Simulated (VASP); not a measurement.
# CoSi in VASP: notebook

CoSi is run at these levels: PBEsol; tasks: single point.

Program: VASP 6.6.1. These are calculated values, not measurements. Logs are shortened: lines on timing, memory, paths and dates and some standing lists are left out, and cuts for length are marked.

## 1. The cell of the first run

It takes space group P2_13 (No. 198, cubic). The conventional cell has a = 4.254 Å, b = 4.254 Å, c = 4.254 Å, α = 90.00°, β = 90.00°, γ = 90.00°. Co (site symmetry 3) has 7 Si at 2.23 to 2.33 Å and 6 Co at 2.62 Å within 2.9 Å. Within 2.9 Å of Si (site symmetry 3) lie 7 Co at 2.23 to 2.33 Å and 6 Si at 2.63 Å.

## 2. Single point, PBEsol (strain -0.030 along x and y, -0.030 along z)

INCAR reads:

```
PREC = Accurate
ENCUT = 520
EDIFF = 1E-6
ISMEAR = 0
SIGMA = 0.15
LREAL = F
LASPH = T
NELM = 60
ALGO = Normal
ISIF = 2
LWAVE = F
LCHARG = F
GGA = PS
NBANDS = 36
```

KPOINTS reads:

```
regular mesh
0
Gamma
  10 10 10
```

POSCAR reads:

```
CoSi
1.0
    4.2542507526      0.0000000000      0.0000000000
    0.0000000000      4.2542507526      0.0000000000
    0.0000000000      0.0000000000      4.2542507526
Co Si
4 4
Direct
    0.1456446764      0.1456446764      0.1456446764
    0.3543553236      0.8543553236      0.6456446764
    0.6456446764      0.3543553236      0.8543553236
    0.8543553236      0.6456446764      0.3543553236
    0.8433288500      0.8433288500      0.8433288500
    0.6566711500      0.1566711500      0.3433288500
    0.3433288500      0.6566711500      0.1566711500
    0.1566711500      0.3433288500      0.6566711500
```

Potentials or basis: VASP PAW PBE potentials, release 64 (Co, Si).

Started as:

```
> cat potpaw_PBE.64/Co/POTCAR potpaw_PBE.64/Si/POTCAR > POTCAR
> mpirun -np 1 vasp_std > vasp.out
```

OUTCAR:

```text
PREC = Accurate
   ENCUT = 520
   EDIFF = 1E-6
   ISMEAR = 0
   LREAL = F
   LASPH = T
   NELM = 60
   ISIF = 2
   GGA = PS

 ion  position               nearest neighbor table
   1  0.146  0.146  0.146-   5 2.23   6 2.24   7 2.24   8 2.24   7 2.33   8 2.33   6 2.33   3 2.62
                             4 2.62   2 2.62   2 2.62   4 2.62   3 2.62
   2  0.354  0.854  0.646-   6 2.23   5 2.24   7 2.24   8 2.24   7 2.33   8 2.33   5 2.33   1 2.62
                             1 2.62   3 2.62   3 2.62   4 2.62   4 2.62
   3  0.646  0.354  0.854-   7 2.23   6 2.24   5 2.24   8 2.24   8 2.33   6 2.33   5 2.33   1 2.62
                             4 2.62   2 2.62   2 2.62   4 2.62   1 2.62
   4  0.854  0.646  0.354-   8 2.23   6 2.24   7 2.24   5 2.24   6 2.33   5 2.33   7 2.33   1 2.62
                             3 2.62   2 2.62   1 2.62   2 2.62   3 2.62
   5  0.843  0.843  0.843-   1 2.23   2 2.24   3 2.24   4 2.24   3 2.33   4 2.33   2 2.33   6 2.63
                             7 2.63   8 2.63   6 2.63   8 2.63   7 2.63
   6  0.657  0.157  0.343-   2 2.23   1 2.24   3 2.24   4 2.24   3 2.33   4 2.33   1 2.33   8 2.63
                             5 2.63   5 2.63   7 2.63   7 2.63   8 2.63
   7  0.343  0.657  0.157-   3 2.23   2 2.24   1 2.24   4 2.24   4 2.33   2 2.33   1 2.33   8 2.63
                             5 2.63   8 2.63   6 2.63   6 2.63   5 2.63
   8  0.157  0.343  0.657-   4 2.23   2 2.24   3 2.24   1 2.24   2 2.33   1 2.33   3 2.33   7 2.63
                             5 2.63   7 2.63   5 2.63   6 2.63   6 2.63

  LATTYP: Found a simple cubic cell.
 ALAT       =     4.2542507526

  Lattice vectors:

 A1 = (   4.2542507526,   0.0000000000,   0.0000000000)
 A2 = (   0.0000000000,   4.2542507526,   0.0000000000)
 A3 = (   0.0000000000,   0.0000000000,   4.2542507526)

Analysis of symmetry for initial positions (statically):
=====================================================================
 Subroutine PRICEL returns:
 Original cell was already a primitive cell.

 Routine SETGRP: Setting up the symmetry group for a
 simple cubic supercell.

 Subroutine GETGRP returns: Found 12 space group operations
 (whereof  3 operations were pure point group operations)
 out of a pool of 48 trial point group operations.

The static configuration has the point symmetry C_3 .
 The point group associated with its full space group is T   .

Analysis of symmetry for dynamics (positions and initial velocities):
=====================================================================
 Subroutine PRICEL returns:
 Original cell was already a primitive cell.

 Routine SETGRP: Setting up the symmetry group for a
 simple cubic supercell.

 Subroutine GETGRP returns: Found 12 space group operations
 (whereof  3 operations were pure point group operations)
 out of a pool of 48 trial point group operations.

The dynamic configuration has the point symmetry C_3 .
 The point group associated with its full space group is T   .

 Subroutine INISYM returns: Found 12 space group operations
 (whereof  3 operations are pure point group operations),
 and found     1 'primitive' translations

----------------------------------------------------------------------------------------

                                     Primitive cell

  volume of cell :      76.9962

  direct lattice vectors                    reciprocal lattice vectors
     4.254250753  0.000000000  0.000000000     0.235059017  0.000000000  0.000000000
     0.000000000  4.254250753  0.000000000     0.000000000  0.235059017  0.000000000
     0.000000000  0.000000000  4.254250753     0.000000000  0.000000000  0.235059017

  length of vectors
     4.254250753  4.254250753  4.254250753     0.235059017  0.235059017  0.235059017

  position of ions in fractional coordinates (direct lattice)
     0.145644676  0.145644676  0.145644676
     0.354355324  0.854355324  0.645644676
     0.645644676  0.354355324  0.854355324
     0.854355324  0.645644676  0.354355324
     0.843328850  0.843328850  0.843328850
     0.656671150  0.156671150  0.343328850
     0.343328850  0.656671150  0.156671150
     0.156671150  0.343328850  0.656671150

  ion indices of the primitive-cell ions
   primitive index   ion index
                 1           1
                 2           2
                 3           3
                 4           4
                 5           5
                 6           6
                 7           7
                 8           8

----------------------------------------------------------------------------------------

 KPOINTS: regular mesh

Automatic generation of k-mesh.
 Grid dimensions read from file:
 generate k-points for:   10   10   10

 Generating k-lattice:

  Cartesian coordinates                     Fractional coordinates (reciprocal lattice)
     0.023505902  0.000000000  0.000000000     0.100000000  0.000000000  0.000000000
     0.000000000  0.023505902  0.000000000     0.000000000  0.100000000  0.000000000
     0.000000000  0.000000000  0.023505902     0.000000000  0.000000000  0.100000000

  Length of vectors
     0.023505902  0.023505902  0.023505902

  Shift w.r.t. Gamma in fractional coordinates (k-lattice)
     0.000000000  0.000000000  0.000000000

 Subroutine IBZKPT returns following result:
 ===========================================

 Found     76 irreducible k-points:

 Following reciprocal coordinates:
            Coordinates               Weight
  0.000000  0.000000  0.000000      1.000000
  0.100000  0.000000  0.000000      6.000000
  0.200000  0.000000  0.000000      6.000000
  0.300000  0.000000  0.000000      6.000000
  0.400000  0.000000  0.000000      6.000000
  0.500000  0.000000  0.000000      3.000000
[... 16 lines left out ...]
  0.300000  0.300000  0.000000     12.000000
  0.400000  0.300000  0.000000     12.000000
 [... further k-points ...]
   k-points           NKPTS =     76   k-points in BZ     NKDIM =     76   number of bands    NBANDS=     36
   number of dos      NEDOS =    301   number of ions     NIONS =      8
   total plane-waves  NPLWV =  32768
   dimension x,y,z NGX =    32 NGY =   32 NGZ =   32
   dimension x,y,z NGXF=    64 NGYF=   64 NGZF=   64
   ions per type =               4   4
   NGX,Y,Z   is equivalent  to a cutoff of  12.50, 12.50, 12.50 a.u.
   NGXF,Y,Z  is equivalent  to a cutoff of  25.01, 25.01, 25.01 a.u.
 SYSTEM =  unknown system
   PREC   = accura    normal or accurate (medium, high low for compatibility)
   ISTART =      0    job   : 0-new  1-cont  2-samecut
   ICHARG =      2    charge: 1-file 2-atom 10-const
   ISPIN  =      1    spin polarized calculation?
   LNONCOLLINEAR =      F non collinear calculations
   LSORBIT =      F    spin-orbit coupling
   LASPH  =      T    aspherical Exc in radial PAW
   ENCUT  =  520.0 eV  38.22 Ry    6.18 a.u.   7.91  7.91  7.91*2*pi/ulx,y,z
   NELM   =     60;   NELMIN=  2; NELMDL= -5     # of ELM steps
   EDIFF  = 0.1E-05   stopping-criterion for ELM
   LREAL  =      F    real-space projection
   EDIFFG = 0.1E-04   stopping-criterion for IOM
   NSW    =      0    number of steps for IOM
   IBRION =     -1    ionic relax: 0-MD 1-quasi-New 2-CG
   NFREE  =      0    steps in history (QN), initial steepest desc. (CG)
   ISIF   =      2    stress and relaxation
   ISYM   =      2    0-nonsym 1-usesym 2-fastsym
   POTIM  = 0.5000    time-step for ionic-motion
   TEBEG  =    0.0;   TEEND  =   0.0 temperature during run
   PSTRESS=    0.0 pullay stress
   NELECT =      52.0000    total number of electrons
   NUPDOWN=      -1.0000    fix difference up-down
   EMIN   =  10.00;   EMAX   =-10.00  energy-range for DOS
   EFERMI =   0.00;   METHOD = LEGACY
   ISMEAR =     0;   SIGMA  =   0.15  broadening in eV -4-tet -1-fermi 0-gaus
   EFERMI_NEDOS =   21; number of points for ismear=-14 and -15
   IALGO  =     38    algorithm
   IMIX   =      4    mixing-type and parameters
     AMIX     =   0.40;   BMIX     =  1.00
     AMIX_MAG =   1.60;   BMIX_MAG =  1.00
  volume/ion in A,a.u.               =       9.62        64.95
  Fermi-wavevector in a.u.,A,eV,Ry     =   1.436325  2.714262 28.069239  2.063031
  Thomas-Fermi vector in A             =   2.555526
   LORBIT       =      0    0 simple, 1 ext, 2 COOP (PROOUT), +10 PAW based schemes
   GGA     = PS    functional components
   LHFCALC =     F    Hartree Fock is set to
   AEXX    =    0.0000 exact exchange contribution
   IVDW    =     0    specifies the selected vdW correction
   LEPSILON=     F    determine dielectric tensor
   LRPA    =     F    only Hartree local field effects (RPA)
 non-spin polarized calculation
 Gauss-broadening in eV      SIGMA  =   0.15
  energy-cutoff  :      520.00
  volume of cell :       77.00
 maximum number of plane-waves:      2103
   NGX = 15   NGY = 15   NGZ = 15

 number of electron      52.0000030 magnetization

 Free energy of the ion-electron system (eV)
  ---------------------------------------------------
  ext. energy  EPLUGINS =         0.00000000
  ---------------------------------------------------
  free energy    TOTEN  =       -59.23500571 eV

  energy without entropy =      -59.22159711  energy(sigma->0) =      -59.22830141

 E-fermi :  14.0197     XC(G=0): -13.6029

 val. band max:       13.9873299586   @ k =   0.0000   0.0000   0.0000
 cond. band min:      14.0517465795   @ k =   0.5000   0.4000   0.4000
 fundamental gap:      0.0644166209
 Fermi energy:        14.0196937534

 k-point     1 :       0.0000    0.0000    0.0000
  band No.  band energies     occupation
      1      -0.7535      2.00000
      2       5.1813      2.00000
      3       5.1813      2.00000
      4       5.1813      2.00000
      5       7.8832      2.00000
      6       7.8832      2.00000
[... 28 lines left out ...]
     35      18.0652      0.00000
     36      19.2103      0.00000

 k-point     2 :       0.1000    0.0000    0.0000
  band No.  band energies     occupation
      1      -0.6715      2.00000
      2       4.5364      2.00000
      3       5.2290      2.00000
      4       5.6728      2.00000
      5       7.4859      2.00000
      6       7.9323      2.00000
[... 850 lines left out ...]
 k-point    24 :       0.4000    0.3000    0.0000
  band No.  band energies     occupation
      1       1.2047      2.00000
      2       2.5472      2.00000
      3       4.2162      2.00000
      4       5.3040      2.00000
      5       7.7553      2.00000
      6       7.8443      2.00000
[... 28 lines left out ...]
     35      19.1420      0.00000
     36      20.5476      0.00000

 [... further k-points ...]

------------------------ aborting loop because EDIFF is reached ----------------------------------------

  FORCE on cell =-STRESS in cart. coord.  units (eV):
  Direction    XX          YY          ZZ          XY          YZ          ZX
  --------------------------------------------------------------------------------------
  -------------------------------------------------------------------------------------
  Total       13.4411110     13.4411110     13.4411110      0.0000000     -0.0000000      0.0000000
  in kB      279.6897157    279.6897157    279.6897157      0.0000000     -0.0000000      0.0000000
  external PRESSURE =     279.6897157 kB  Pullay stress =       0.0000000 kB

 VOLUME and BASIS-vectors are now :
 -----------------------------------------------------------------------------
  energy-cutoff  :      520.00
  volume of cell :       77.00
      direct lattice vectors                 reciprocal lattice vectors
     4.254250753  0.000000000  0.000000000     0.235059017  0.000000000  0.000000000
     0.000000000  4.254250753  0.000000000     0.000000000  0.235059017  0.000000000
     0.000000000  0.000000000  4.254250753     0.000000000  0.000000000  0.235059017

 POSITION                                       TOTAL-FORCE (eV/Angst)
 -----------------------------------------------------------------------------------
      0.61961      0.61961      0.61961         0.133474      0.133474      0.133474
      1.50752      3.63464      2.74673        -0.133474     -0.133474      0.133474
      2.74673      1.50752      3.63464         0.133474     -0.133474     -0.133474
      3.63464      2.74673      1.50752        -0.133474      0.133474     -0.133474
      3.58773      3.58773      3.58773         0.073356      0.073356      0.073356
      2.79364      0.66652      1.46061        -0.073356     -0.073356      0.073356
      1.46061      2.79364      0.66652         0.073356     -0.073356     -0.073356
      0.66652      1.46061      2.79364        -0.073356      0.073356     -0.073356
 -----------------------------------------------------------------------------------
    total drift:                                0.000000      0.000000      0.000000

  FREE ENERGIE OF THE ION-ELECTRON SYSTEM (eV)
  ---------------------------------------------------
  free  energy   TOTEN  =       -59.2350057125 eV

  energy  without entropy=      -59.2215971118  energy(sigma->0) =      -59.22830141
```

Run time: 3.7 min. Hardware: 1 thread of Intel Xeon 8259CL, shared host; peak memory 0.29 GiB.

Results:

```
Free energy            : -59.2350 eV
Pressure               : 28.0 GPa
Largest force          : 0.231 eV/Å
Band gap on the k mesh : zero (bands 26 and 27 overlap by 0.26 eV)
```

Forces in eV/Å, atoms in the order of the input:
```
Co   0.133  0.133  0.133
Co  -0.133 -0.133  0.133
Co   0.133 -0.133 -0.133
Co  -0.133  0.133 -0.133
Si   0.073  0.073  0.073
Si  -0.073 -0.073  0.073
Si   0.073 -0.073 -0.073
Si  -0.073  0.073 -0.073
```

Levels at points of the mesh, in eV from the Fermi level:
| k point | band 22 | band 23 | band 24 | band 25 | band 26 | band 27 | band 28 | band 29 | band 30 | band 31 |
| --- | --- | --- | --- | --- | --- | --- | --- | --- | --- | --- |
| (0.00, 0.00, 0.00) | -1.12 | -0.97 | -0.97 | -0.03 | -0.03 | -0.03 | 3.05 | 3.05 | 3.05 | 3.28 |
| (0.50, 0.00, 0.00) | -1.29 | -0.80 | -0.80 | -0.61 | -0.61 | 1.13 | 1.13 | 1.89 | 1.89 | 4.68 |
| (0.50, 0.50, 0.00) | -1.80 | -1.23 | -1.23 | -0.08 | -0.08 | 0.70 | 0.70 | 2.47 | 2.47 | 2.91 |
| (0.50, 0.50, 0.50) | -1.51 | -1.51 | -1.51 | -0.29 | -0.29 | -0.29 | -0.29 | 6.19 | 6.19 | 6.19 |

Caveat: the cell differs from its parent crystal (strain -0.030 along x and y, -0.030 along z); the cell stands under pressure; the PAW data sets were made with another functional, which shifts forces and pressure a little; the run has no spin polarisation. Spin polarisation is off, so any magnetic state and its effect on volume and gap are missing.

(Continued in part 2 of 2.)
